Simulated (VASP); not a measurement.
CaO: single point with PBE+D3(BJ)

The system is CaO.

```xyz
2
Lattice="0.0000 2.4065 2.4065 2.4065 0.0000 2.4065 2.4065 2.4065 0.0000" Properties=species:S:1:pos:R:3 pbc="T T T"
Ca    0.0000    0.0000    0.0000
O     2.4065    2.4065    2.4065
```

```
Program                : VASP 6.6.1
Task                   : single point
Functional             : PBE
Dispersion             : D3(BJ)
Potentials or basis    : VASP PAW PBE potentials, release 64 (Ca_sv, O)
Cutoff                 : 600 eV
k mesh                 : 6 × 6 × 6
Occupations            : gaussian, width 0.1 eV
Spin                   : no spin polarisation
Dipole correction      : no
Further INCAR settings : ALGO = Normal; EDIFF = 1e-06; NBANDS = 15
```

```yaml
Pressure: -1.6 GPa
Band_gap_on_the_k_mesh: 3.64 eV (least direct gap 4.01 eV)
Dispersion_energy_per_atom: -0.271 eV
```

Levels at points of the mesh, in eV from the valence-band top:
```tsv
k point	band 6	band 7	band 8	band 9	band 10	band 11
(0.00, 0.00, 0.00)	0.00	0.00	0.00	4.68	6.22	6.22
(0.50, 0.00, 0.00)	-2.63	-1.19	-1.19	7.03	8.33	8.33
(0.50, 0.50, 0.00)	-1.30	-0.38	-0.38	3.64	8.01	8.87
```

Run time: 11 s on 1 thread of Intel Xeon 8259CL, with other jobs on the host, peak memory 0.17 GiB.

A k mesh can miss the band edges. PBE gaps usually lie below the measured ones, often by a third to a half.
